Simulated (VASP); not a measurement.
# Ga16N15 (a cell with a defect) in VASP: single point with r2SCAN

Aim: the single point of Ga16N15 (a cell with a defect) with r2SCAN.

Everything below comes from runs of VASP 6.6.1. Logs are shortened: lines on timing, memory, paths and dates and some standing lists are left out, and cuts for length are marked.

## (1) The cell of the first run

The cell holds a defect, 31 atoms: a = 6.365 Å, b = 6.365 Å, c = 10.371 Å, α = 90.00°, β = 90.00°, γ = 120.00°.

## (2) Single point, r2SCAN

The input, POSCAR:

```
Ga16N15
1.0
    6.3654920000      0.0000000000      0.0000000000
   -3.1827460000      5.5126780000      0.0000000000
    0.0000000000      0.0000000000     10.3712360000
Ga N
16 15
Direct
    0.3017890000      0.1206100000      0.2657950000
    0.3428750000      0.1741170000      0.7492640000
    0.3327710000      0.6546260000      0.2487470000
    0.3396870000      0.6763880000      0.7446000000
    0.8312850000      0.1620780000      0.2554490000
    0.8416470000      0.1738930000      0.7496640000
    0.8232120000      0.6510600000      0.2513460000
    0.8444430000      0.6759810000      0.7457250000
    0.2098990000      0.3556000000      0.5012300000
    0.1665890000      0.3299380000      0.0020600000
    0.1789110000      0.8667980000      0.4746340000
    0.1611980000      0.8251400000      0.9965520000
    0.6398620000      0.3531280000      0.5036380000
    0.6595650000      0.3282550000      0.0036280000
    0.6795190000      0.8521730000      0.4967310000
    0.6657080000      0.8327820000      0.9993520000
    0.1652470000      0.3175420000      0.1917640000
    0.1739220000      0.3402580000      0.6914760000
    0.1504520000      0.7999130000      0.1798930000
    0.1775040000      0.8482580000      0.6787350000
    0.6447670000      0.3113460000      0.1947880000
    0.6781460000      0.3415930000      0.6940480000
    0.6664760000      0.8280880000      0.1874380000
    0.6747520000      0.8419380000      0.6879380000
    0.3295610000      0.1610230000      0.9385100000
    0.3454930000      0.6847000000      0.4356950000
    0.3329210000      0.6633250000      0.9355100000
    0.8493870000      0.1893660000      0.4428950000
    0.8332450000      0.1672170000      0.9408460000
    0.8380580000      0.6778140000      0.4371420000
    0.8282800000      0.6620790000      0.9365360000
```

The input, INCAR.step1:

```
SYSTEM = Ga16N15
PREC = Accurate
ENCUT = 580
ISMEAR = -1
SIGMA = 0.05
LREAL = Auto
LASPH = .TRUE.
NELM = 120
NELECT = 284.0
ISYM = 0
NBANDS = 162
GGA = PE
ALGO = Normal
EDIFF = 1E-5
LWAVE = .TRUE.
LCHARG = .FALSE.
GGA_COMPAT = .FALSE.
```

The input, INCAR.step2:

```
SYSTEM = Ga16N15
PREC = Accurate
ENCUT = 580
EDIFF = 1E-6
ISMEAR = -1
SIGMA = 0.05
LREAL = Auto
LASPH = .TRUE.
NELM = 120
ALGO = Normal
ISIF = 2
LWAVE = .FALSE.
LCHARG = .FALSE.
METAGGA = R2SCAN
LMIXTAU = .TRUE.
NELECT = 284.0
ISYM = 0
NBANDS = 162
ISTART = 1
GGA_COMPAT = .FALSE.
```

The input, KPOINTS:

```
Automatic mesh
0
Gamma
  1 1 1
  0.25 0.25 0.25
```

Potentials or basis: VASP PAW PBE potentials, release 64 (Ga_d, N).

The run is started by

```bash
$ cat potpaw_PBE.64/Ga_d/POTCAR potpaw_PBE.64/N/POTCAR > POTCAR
$ cp INCAR.step1 INCAR
$ mpirun -np 1 vasp_std > vasp.out
$ cp INCAR.step2 INCAR
$ mpirun -np 1 vasp_std > vasp.out
```

OUTCAR:

```text
SYSTEM = Ga16N15
   PREC = Accurate
   ENCUT = 580
   EDIFF = 1E-6
   ISMEAR = -1
   LREAL = Auto
   LASPH = .TRUE.
   NELM = 120
   ISIF = 2
   METAGGA = R2SCAN
   NELECT = 284.0
   ISYM = 0
   ISTART = 1

 ion  position               nearest neighbor table
   1  0.302  0.121  0.266-  19 1.98  17 2.00  21 2.03  11 2.58
   2  0.343  0.174  0.749-  22 1.93  20 1.94  18 1.94  25 1.96
   3  0.333  0.655  0.249-  19 1.95  26 1.95  23 1.95  17 1.95
   4  0.340  0.676  0.745-  18 1.93  24 1.94  20 1.96  27 1.98
   5  0.831  0.162  0.255-  28 1.95  17 1.96  21 1.96  23 1.97
   6  0.842  0.174  0.750-  22 1.91  18 1.93  24 1.94  29 1.98
[... 23 lines left out ...]
  30  0.838  0.678  0.437-  11 1.92  13 1.93   7 1.93  15 1.94
  31  0.828  0.662  0.937-  12 1.94  16 1.95  14 1.97   8 1.98

IMPORTANT INFORMATION: All symmetrisations will be switched off!
NOSYMM: (Re-)initialisation of all symmetry stuff for point group C_1.

----------------------------------------------------------------------------------------

                                     Primitive cell

  volume of cell :     363.9361

  direct lattice vectors                    reciprocal lattice vectors
     6.365492000  0.000000000  0.000000000     0.157097048  0.090700019  0.000000000
    -3.182746000  5.512678000  0.000000000     0.000000000  0.181400038  0.000000000
     0.000000000  0.000000000 10.371236000     0.000000000  0.000000000  0.096420523

  length of vectors
     6.365492000  6.365492191 10.371236000     0.181400044  0.181400038  0.096420523

  position of ions in fractional coordinates (direct lattice)
     0.301789000  0.120610000  0.265795000
     0.342875000  0.174117000  0.749264000
     0.332771000  0.654626000  0.248747000
     0.339687000  0.676388000  0.744600000
     0.831285000  0.162078000  0.255449000
     0.841647000  0.173893000  0.749664000
[... 23 lines left out ...]
     0.838058000  0.677814000  0.437142000
     0.828280000  0.662079000  0.936536000

  ion indices of the primitive-cell ions
   primitive index   ion index
                 1           1
                 2           2
                 3           3
                 4           4
                 5           5
                 6           6
[... 23 lines left out ...]
                30          30
                31          31

----------------------------------------------------------------------------------------

 KPOINTS: Automatic mesh

Automatic generation of k-mesh.
[... 51 lines left out ...]
   IBRION =     -1    ionic relax: 0-MD 1-quasi-New 2-CG
   NFREE  =      0    steps in history (QN), initial steepest desc. (CG)
   ISIF   =      2    stress and relaxation
   ISYM   =      0    0-nonsym 1-usesym 2-fastsym
   POTIM  = 0.5000    time-step for ionic-motion
   TEBEG  =    0.0;   TEEND  =   0.0 temperature during run
   PSTRESS=    0.0 pullay stress
   NELECT =     284.0000    total number of electrons
   NUPDOWN=      -1.0000    fix difference up-down
   EMIN   =  10.00;   EMAX   =-10.00  energy-range for DOS
   EFERMI =   0.00;   METHOD = LEGACY
   ISMEAR =    -1;   SIGMA  =   0.05  broadening in eV -4-tet -1-fermi 0-gaus
   EFERMI_NEDOS =   21; number of points for ismear=-14 and -15
   IALGO  =     38    algorithm
   IMIX   =      4    mixing-type and parameters
     AMIX     =   0.40;   BMIX     =  1.00
     AMIX_MAG =   1.60;   BMIX_MAG =  1.00
  volume/ion in A,a.u.               =      11.74        79.22
  Fermi-wavevector in a.u.,A,eV,Ry     =   1.507206  2.848206 30.907940  2.271669
  Thomas-Fermi vector in A             =   2.617822
   LORBIT       =      0    0 simple, 1 ext, 2 COOP (PROOUT), +10 PAW based schemes
   METAGGA = R2SCAN    functional components
   LHFCALC =     F    Hartree Fock is set to
   AEXX    =    0.0000 exact exchange contribution
   IVDW    =     0    specifies the selected vdW correction
   LEPSILON=     F    determine dielectric tensor
   LRPA    =     F    only Hartree local field effects (RPA)
 non-spin polarized calculation
  energy-cutoff  :      580.00
  volume of cell :      363.94
 maximum number of plane-waves:     11543
 NGX is ok and might be reduce to    50
   NGX = 25   NGY = 25   NGZ = 41

 number of electron     283.9999995 magnetization

 Free energy of the ion-electron system (eV)
  ---------------------------------------------------
  ext. energy  EPLUGINS =         0.00000000
  ---------------------------------------------------
  free energy    TOTEN  =      -332.93217542 eV

  energy without entropy =     -332.92982034  energy(sigma->0) =     -332.93099788

 E-fermi :   7.3919     XC(G=0): -12.6258

 val. band max:        7.1404910386   @ k =   0.5000   0.2500   0.2500
 cond. band min:       7.6444396557   @ k =   0.5000   0.2500   0.2500
 fundamental gap:      0.5039486171
 Fermi energy:         7.3918921379

 k-point     1 :       0.2500    0.2500    0.2500
  band No.  band energies     occupation
      1     -11.4874      2.00000
      2     -11.2020      2.00000
      3     -11.1730      2.00000
      4     -11.1454      2.00000
      5     -10.9815      2.00000
      6     -10.9590      2.00000
[... 931 lines left out ...]
    153      11.4106      0.00000
    154      11.6264      0.00000
 [bands above 154 left out]

------------------------ aborting loop because EDIFF is reached ----------------------------------------

  FORCE on cell =-STRESS in cart. coord.  units (eV):
  Direction    XX          YY          ZZ          XY          YZ          ZX
  --------------------------------------------------------------------------------------
  -------------------------------------------------------------------------------------
  Total        3.1145521     13.7296237     12.0599422      1.0112646      6.5907344      0.5982627
  in kB       13.7113768     60.4427335     53.0921960      4.4519500     29.0147793      2.6337672
  external PRESSURE =      42.4154354 kB  Pullay stress =       0.0000000 kB

 VOLUME and BASIS-vectors are now :
 -----------------------------------------------------------------------------
  energy-cutoff  :      580.00
  volume of cell :      363.94
      direct lattice vectors                 reciprocal lattice vectors
     6.365492000  0.000000000  0.000000000     0.157097048  0.090700019  0.000000000
    -3.182746000  5.512678000  0.000000000     0.000000000  0.181400038  0.000000000
     0.000000000  0.000000000 10.371236000     0.000000000  0.000000000  0.096420523

 POSITION                                       TOTAL-FORCE (eV/Angst)
 -----------------------------------------------------------------------------------
      1.53716      0.66488      2.75662         0.249455     -0.061378     -0.042434
      1.62840      0.95985      7.77079        -0.123243      0.063024     -0.013487
      0.03474      3.60874      2.57981        -0.079008      0.108886      0.069197
      0.00950      3.72871      7.72242        -0.060562     -0.022070     -0.002917
      4.77568      0.89348      2.64932        -0.093855      0.044175      0.060007
      4.80404      0.95862      7.77494         0.029679      0.029242     -0.006742
[... 23 lines left out ...]
      3.17734      3.73657      4.53370        -0.053853      0.032067     -0.038168
      3.16518      3.64983      9.71304        -0.000355      0.012781     -0.041942
 -----------------------------------------------------------------------------------
    total drift:                                0.005219     -0.034152      0.017384

  FREE ENERGIE OF THE ION-ELECTRON SYSTEM (eV)
  ---------------------------------------------------
  free  energy   TOTEN  =      -332.9321754196 eV

  energy  without entropy=     -332.9298203368  energy(sigma->0) =     -332.93099788
```

OUTCAR.step1:

```text
SYSTEM = Ga16N15
   PREC = Accurate
   ENCUT = 580
   ISMEAR = -1
   LREAL = Auto
   LASPH = .TRUE.
   NELM = 120
[... 1198 lines left out ...]
      4.80404      0.95862      7.77494         0.029348      0.020662     -0.006574
[... 23 lines left out ...]
      3.17734      3.73657      4.53370        -0.029691      0.030961     -0.026662
      3.16518      3.64983      9.71304        -0.007750      0.001206     -0.043712
 -----------------------------------------------------------------------------------
    total drift:                                0.000192      0.000994      0.000844

  FREE ENERGIE OF THE ION-ELECTRON SYSTEM (eV)
  ---------------------------------------------------
  free  energy   TOTEN  =      -178.3200689951 eV

  energy  without entropy=     -178.3111271696  energy(sigma->0) =     -178.31559808
```

Run time: 86 min. Hardware: 1 thread of Oxide Virtual Turin-like, shared host; peak memory 0.66 GiB.

Results:

```
Free energy   : -332.9322 eV
Largest force : 0.395 eV/Å
```

Forces in eV/Å, atoms in the order of the input:
```
Ga   0.249 -0.061 -0.042
Ga  -0.123  0.063 -0.013
Ga  -0.079  0.109  0.069
Ga  -0.061 -0.022 -0.003
Ga  -0.094  0.044  0.060
Ga   0.030  0.029 -0.007
Ga  -0.036 -0.047 -0.236
Ga  -0.048  0.080  0.023
Ga   0.160  0.028  0.143
Ga   0.082 -0.038 -0.020
Ga   0.383 -0.063 -0.078
Ga   0.048 -0.038  0.040
Ga   0.091 -0.030  0.134
Ga   0.054 -0.018  0.039
Ga  -0.146  0.091  0.037
Ga   0.058 -0.039  0.000
N   -0.006 -0.028  0.051
N   -0.111 -0.016  0.191
N   -0.068 -0.085 -0.123
N   -0.028 -0.036 -0.010
N    0.002  0.131 -0.036
N   -0.074 -0.053  0.000
N   -0.023 -0.076 -0.017
N    0.036 -0.006 -0.032
N    0.013 -0.003 -0.004
N   -0.095  0.048 -0.031
N    0.027  0.026 -0.036
N   -0.148 -0.029 -0.002
N   -0.039 -0.006 -0.017
N   -0.054  0.032 -0.038
N    0.000  0.013 -0.042
```

Caveat: the k points lie up to 0.57 Å⁻¹ apart; the cell carries a net charge on a neutralising background, which shifts energy and pressure; the cell is charged against a uniform background, so pressure and absolute levels hang on convention; the PAW data sets were made with another functional, which shifts forces and pressure a little.
